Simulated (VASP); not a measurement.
# Ge5H in VASP: relaxation of the atoms with LDA

Aim: the relaxation of the atoms of Ge5H with LDA.

Everything below comes from runs of VASP 6.6.1. Logs are shortened: lines on timing, memory, paths and dates and some standing lists are left out, and cuts for length are marked.

## 1. The cell of the first run

The cell holds a slab with vacuum, 12 atoms: a = 3.975 Å, b = 3.975 Å, c = 30.955 Å, α = 90.00°, β = 90.00°, γ = 120.00°.

## 2. Relaxation of the atoms, LDA

Input file INCAR:

```
  PREC = Accurate
  ENCUT = 520
  EDIFF = 1E-6
  ISMEAR = 0
  SIGMA = 0.03
  LREAL = F
  LASPH = T
  NELM = 100
  ALGO = Normal
  ISIF = 2
  LWAVE = F
  LCHARG = F
  LDIPOL = T
  IDIPOL = 3
  DIPOL = 0.5 0.5 0.500
  IBRION = 2
  NSW = 80
  EDIFFG = -0.01
  KPAR = 4
```

Input file KPOINTS:

```
Automatic mesh
0
Gamma
  9 9 1
```

Input file POSCAR:

```
Ge5H
1.0
    3.9752694403      0.0000000000      0.0000000000
   -1.9876347696      3.4426843025      0.0000000000
    0.0000000000      0.0000000000     30.9545890256
Ge H
10 2
Direct
    0.0000000000      0.0000000000      0.2771802266
    0.6666670000      0.3333330000      0.3033931891
    0.6666670000      0.3333330000      0.3820384714
    0.3333330000      0.6666670000      0.4082514339
    0.3333330000      0.6666670000      0.4868935188
    1.0000000000      0.0000000000      0.5131064812
    0.0000000000      0.0000000000      0.5917517636
    0.6666670000      0.3333330000      0.6179647261
    0.6666670000      0.3333330000      0.6966068109
    0.3333330000      0.6666670000      0.7228197734
    0.3333330000      0.6666670000      0.7738622860
    0.0000000000      0.0000000000      0.2261377140
```

Potentials or basis: VASP PAW LDA potentials, release 64 (Ge_d, H).

The run is started by

```bash
$ cat potpaw_LDA.64/Ge_d/POTCAR potpaw_LDA.64/H/POTCAR > POTCAR
$ mpirun -np 4 vasp_std > vasp.out
```

OUTCAR:

```text
PREC = Accurate
   ENCUT = 520
   EDIFF = 1E-6
   ISMEAR = 0
   LREAL = F
   LASPH = T
   NELM = 100
   ISIF = 2
   IBRION = 2
   NSW = 80
   EDIFFG = -0.01

 ion  position               nearest neighbor table
   1  0.000  0.000  0.277-  12 1.58   2 2.43   2 2.43   2 2.43
   2  0.667  0.333  0.303-   1 2.43   1 2.43   1 2.43   3 2.43
   3  0.667  0.333  0.382-   4 2.43   4 2.43   4 2.43   2 2.43
   4  0.333  0.667  0.408-   3 2.43   3 2.43   5 2.43   3 2.43
   5  0.333  0.667  0.487-   6 2.43   4 2.43   6 2.43   6 2.43
   6  0.000  0.000  0.513-   5 2.43   5 2.43   5 2.43   7 2.43
   7  0.000  0.000  0.592-   8 2.43   8 2.43   8 2.43   6 2.43
   8  0.667  0.333  0.618-   7 2.43   9 2.43   7 2.43   7 2.43
   9  0.667  0.333  0.697-  10 2.43  10 2.43   8 2.43  10 2.43
  10  0.333  0.667  0.723-  11 1.58   9 2.43   9 2.43   9 2.43
  11  0.333  0.667  0.774-  10 1.58
  12  0.000  0.000  0.226-   1 1.58

  LATTYP: Found a hexagonal cell.
 ALAT       =     3.9752694403
 C/A-ratio  =     7.7867901762

  Lattice vectors:

 A1 = (   3.9752694403,   0.0000000000,   0.0000000000)
 A2 = (  -1.9876347696,   3.4426843025,   0.0000000000)
 A3 = (   0.0000000000,   0.0000000000,  30.9545890256)

Analysis of symmetry for initial positions (statically):
=====================================================================
 Subroutine PRICEL returns:
 Original cell was already a primitive cell.

 Routine SETGRP: Setting up the symmetry group for a
 hexagonal supercell.

 Subroutine GETGRP returns: Found 12 space group operations
 (whereof  6 operations were pure point group operations)
 out of a pool of 24 trial point group operations.

The static configuration has the point symmetry C_3v.
 The point group associated with its full space group is D_3d.

Analysis of symmetry for dynamics (positions and initial velocities):
=====================================================================
 Subroutine PRICEL returns:
 Original cell was already a primitive cell.

 Routine SETGRP: Setting up the symmetry group for a
 hexagonal supercell.

 Subroutine GETGRP returns: Found 12 space group operations
 (whereof  6 operations were pure point group operations)
 out of a pool of 24 trial point group operations.

The dynamic configuration has the point symmetry C_3v.
 The point group associated with its full space group is D_3d.

 Subroutine INISYM returns: Found 12 space group operations
 (whereof  6 operations are pure point group operations),
 and found     1 'primitive' translations

----------------------------------------------------------------------------------------

                                     Primitive cell

  volume of cell :     423.6321

  direct lattice vectors                    reciprocal lattice vectors
     3.975269440  0.000000000  0.000000000     0.251555276  0.145235511  0.000000000
    -1.987634770  3.442684303  0.000000000     0.000000000  0.290471014  0.000000000
     0.000000000  0.000000000 30.954589026     0.000000000  0.000000000  0.032305388

  length of vectors
     3.975269440  3.975269448 30.954589026     0.290471014  0.290471014  0.032305388

  position of ions in fractional coordinates (direct lattice)
     0.000000000  0.000000000  0.277180227
     0.666667000  0.333333000  0.303393189
     0.666667000  0.333333000  0.382038471
     0.333333000  0.666667000  0.408251434
     0.333333000  0.666667000  0.486893519
     0.000000000  0.000000000  0.513106481
     0.000000000  0.000000000  0.591751764
     0.666667000  0.333333000  0.617964726
     0.666667000  0.333333000  0.696606811
     0.333333000  0.666667000  0.722819773
     0.333333000  0.666667000  0.773862286
     0.000000000  0.000000000  0.226137714

  ion indices of the primitive-cell ions
   primitive index   ion index
                 1           1
                 2           2
                 3           3
                 4           4
                 5           5
                 6           6
                 7           7
                 8           8
                 9           9
[... 34 lines left out ...]
  0.222222  0.000000  0.000000      6.000000
  0.333333  0.000000  0.000000      6.000000
  0.444444  0.000000  0.000000      6.000000
  0.111111  0.111111  0.000000      6.000000
  0.222222  0.111111  0.000000     12.000000
  0.333333  0.111111  0.000000     12.000000
  0.444444  0.111111  0.000000      6.000000
  0.222222  0.222222  0.000000      6.000000
  0.333333  0.222222  0.000000     12.000000
  0.333333  0.333333  0.000000      2.000000
   k-points           NKPTS =     12   k-points in BZ     NKDIM =     12   number of bands    NBANDS=     85
   number of dos      NEDOS =    301   number of ions     NIONS =     12
   total plane-waves  NPLWV = 216000
   dimension x,y,z NGX =    30 NGY =   30 NGZ =  240
   dimension x,y,z NGXF=    60 NGYF=   60 NGZF=  480
   ions per type =              10   2
   NGX,Y,Z   is equivalent  to a cutoff of  12.55, 12.55, 12.89 a.u.
   NGXF,Y,Z  is equivalent  to a cutoff of  25.09, 25.09, 25.78 a.u.
 SYSTEM =  unknown system
   PREC   = accura    normal or accurate (medium, high low for compatibility)
   ISTART =      0    job   : 0-new  1-cont  2-samecut
   ICHARG =      2    charge: 1-file 2-atom 10-const
   ISPIN  =      1    spin polarized calculation?
   LNONCOLLINEAR =      F non collinear calculations
   LSORBIT =      F    spin-orbit coupling
   LASPH  =      T    aspherical Exc in radial PAW
   ENCUT  =  520.0 eV  38.22 Ry    6.18 a.u.   7.39  7.39 57.56*2*pi/ulx,y,z
   NELM   =    100;   NELMIN=  2; NELMDL= -5     # of ELM steps
   EDIFF  = 0.1E-05   stopping-criterion for ELM
   LREAL  =      F    real-space projection
   EDIFFG = -.1E-01   stopping-criterion for IOM
   NSW    =     80    number of steps for IOM
   IBRION =      2    ionic relax: 0-MD 1-quasi-New 2-CG
   NFREE  =      1    steps in history (QN), initial steepest desc. (CG)
   ISIF   =      2    stress and relaxation
   ISYM   =      2    0-nonsym 1-usesym 2-fastsym
   POTIM  = 0.5000    time-step for ionic-motion
   TEBEG  =    0.0;   TEEND  =   0.0 temperature during run
   PSTRESS=    0.0 pullay stress
   NELECT =     142.0000    total number of electrons
   NUPDOWN=      -1.0000    fix difference up-down
   EMIN   =  10.00;   EMAX   =-10.00  energy-range for DOS
   EFERMI =   0.00;   METHOD = LEGACY
   ISMEAR =     0;   SIGMA  =   0.03  broadening in eV -4-tet -1-fermi 0-gaus
   EFERMI_NEDOS =   21; number of points for ismear=-14 and -15
   IALGO  =     38    algorithm
   IMIX   =      4    mixing-type and parameters
     AMIX     =   0.40;   BMIX     =  1.00
     AMIX_MAG =   1.60;   BMIX_MAG =  1.00
  volume/ion in A,a.u.               =      35.30       238.23
  Fermi-wavevector in a.u.,A,eV,Ry     =   1.137212  2.149019 17.595742  1.293251
  Thomas-Fermi vector in A             =   2.273917
   LORBIT       =      0    0 simple, 1 ext, 2 COOP (PROOUT), +10 PAW based schemes
   GGA     = CA    functional components
   LHFCALC =     F    Hartree Fock is set to
   AEXX    =    0.0000 exact exchange contribution
   IVDW    =     0    specifies the selected vdW correction
   LEPSILON=     F    determine dielectric tensor
   LRPA    =     F    only Hartree local field effects (RPA)
 conjugate gradient relaxation of ions
 non-spin polarized calculation
 Gauss-broadening in eV      SIGMA  =   0.03
  energy-cutoff  :      520.00
  volume of cell :      423.63
 maximum number of plane-waves:     11485
 NGX is ok and might be reduce to    30

--------------------------------------- Ionic step        1  -------------------------------------------

 number of electron     142.0000133 magnetization

 Free energy of the ion-electron system (eV)
  ---------------------------------------------------
  ext. energy  EPLUGINS =         0.00000000
  ---------------------------------------------------
  free energy    TOTEN  =       -58.19543312 eV

  energy without entropy =      -58.19543312  energy(sigma->0) =      -58.19543312

------------------------ aborting loop because EDIFF is reached ----------------------------------------

  FORCE on cell =-STRESS in cart. coord.  units (eV):
  Direction    XX          YY          ZZ          XY          YZ          ZX
  --------------------------------------------------------------------------------------
  -------------------------------------------------------------------------------------
  Total       -0.5265019     -0.5265019     -2.4010829      0.0000000      0.0000000     -0.0000000
  in kB       -1.9912312     -1.9912312     -9.0809006      0.0000000      0.0000000     -0.0000000
  external PRESSURE =      -4.3544543 kB  Pullay stress =       0.0000000 kB
[... 119 lines left out ...]
  FREE ENERGIE OF THE ION-ELECTRON SYSTEM (eV)
  ---------------------------------------------------
  free  energy   TOTEN  =       -58.2087351947 eV

  energy  without entropy=      -58.2087351947  energy(sigma->0) =      -58.20873519

 vacuum level on the upper side and lower side of the slab       (xc-potential included)        -0.015        -0.001

[... ionic steps 4 to 19 ...]

--------------------------------------- Ionic step       20  -------------------------------------------

 number of electron     142.0000124 magnetization

------------------------ aborting loop because EDIFF is reached ----------------------------------------
[... 87 lines left out ...]
--------------------------------------- Ionic step       22  -------------------------------------------

 number of electron     142.0000126 magnetization

 dipolmoment           0.000000      0.000000     -0.001110 electrons x Angstroem

 Free energy of the ion-electron system (eV)
  ---------------------------------------------------
  ext. energy  EPLUGINS =         0.00000000
  ---------------------------------------------------
  free energy    TOTEN  =       -58.21993329 eV

  energy without entropy =      -58.21993329  energy(sigma->0) =      -58.21993329

 E-fermi :   0.6300     XC(G=0):  -6.0749

 val. band max:        0.4797076254   @ k =   0.0000   0.0000   0.0000
 cond. band min:       0.7873210166   @ k =   0.0000   0.0000   0.0000
 fundamental gap:      0.3076133912
 Fermi energy:         0.6299760697

 k-point     1 :       0.0000    0.0000    0.0000
  band No.  band energies     occupation
      1     -24.3817      2.00000
      2     -24.3817      2.00000
      3     -24.3742      2.00000
      4     -24.3742      2.00000
      5     -24.3648      2.00000
      6     -24.3648      2.00000
[... 1021 lines left out ...]
     82       6.3394      0.00000
     83       6.4093      0.00000
 [bands above 83 left out]

------------------------ aborting loop because EDIFF is reached ----------------------------------------

 vacuum level on the upper side and lower side of the slab       (xc-potential included)        -0.014         0.001

  FORCE on cell =-STRESS in cart. coord.  units (eV):
  Direction    XX          YY          ZZ          XY          YZ          ZX
  --------------------------------------------------------------------------------------
  -------------------------------------------------------------------------------------
  Total       -0.1919969     -0.1919969     -0.1971567      0.0000000      0.0000000      0.0000000
  in kB       -0.7261326     -0.7261326     -0.7456470      0.0000000      0.0000000      0.0000000
  external PRESSURE =      -0.7326374 kB  Pullay stress =       0.0000000 kB
[... 27 lines left out ...]
  FREE ENERGIE OF THE ION-ELECTRON SYSTEM (eV)
  ---------------------------------------------------
  free  energy   TOTEN  =       -58.2199332910 eV

  energy  without entropy=      -58.2199332910  energy(sigma->0) =      -58.21993329

 reached required accuracy - stopping structural energy minimisation

 vacuum level on the upper side and lower side of the slab         4.900         4.915
```

Wall time 23 min (4 MPI ranks of Intel Xeon Platinum 8488C (Sapphire Rapids), shared host); peak memory 0.63 GiB.

Results:

```yaml
Free_energy: -58.2199 eV
Energy_gained_by_relaxing: 2.0 meV/atom
Ionic_steps: 22
Largest_force_after_relaxing: 0.010 eV/Å
Band_gap_on_the_k_mesh: 0.31 eV
```

Forces on the atoms (eV/Å):
```
Ge   0.000  0.000  0.004
Ge   0.000  0.000  0.004
Ge   0.000  0.000 -0.007
Ge   0.000  0.000 -0.007
Ge   0.000  0.000  0.000
Ge   0.000  0.000  0.000
Ge   0.000  0.000  0.007
Ge   0.000  0.000  0.007
Ge   0.000  0.000 -0.004
Ge   0.000  0.000 -0.004
H    0.000  0.000 -0.010
H    0.000  0.000  0.010
```

Step by step:
```
step  energy change (eV)  largest force (eV/Å)  pressure (GPa)
   1              0.0000                0.4309           -0.44
   2             -0.0132                0.2144           -0.33
   3             -0.0133                0.2419           -0.32
   4             -0.0190                0.1015           -0.27
   5             -0.0200                0.1041           -0.26
   6             -0.0216                0.0466           -0.24
   7             -0.0219                0.0474           -0.22
   8             -0.0219                0.0592           -0.22
   9             -0.0224                0.0238           -0.23
  10             -0.0225                0.0298           -0.19
  11             -0.0227                0.0200           -0.20
  12             -0.0229                0.0548           -0.17
  13             -0.0230                0.0532           -0.17
  14             -0.0232                0.0519           -0.17
  15             -0.0235                0.0510           -0.15
  16             -0.0239                0.0472           -0.12
  17             -0.0241                0.0602           -0.08
  18             -0.0242                0.0443           -0.10
  19             -0.0245                0.0155           -0.08
  20             -0.0245                0.0136           -0.08
  21             -0.0245                0.0109           -0.07
  22             -0.0245                0.0097           -0.07
```

Final structure:
```
Ge H
1.0
     3.97527    0.00000    0.00000
    -1.98763    3.44268    0.00000
     0.00000    0.00000   30.95459
Ge H
10 2
Direct
  0.00000 0.00000 0.27862
  0.66667 0.33333 0.30368
  0.66667 0.33333 0.38209
  0.33333 0.66667 0.40832
  0.33333 0.66667 0.48690
  0.00000 0.00000 0.51310
  0.00000 0.00000 0.59168
  0.66667 0.33333 0.61791
  0.66667 0.33333 0.69632
  0.33333 0.66667 0.72138
  0.33333 0.66667 0.77145
  0.00000 0.00000 0.22855
```
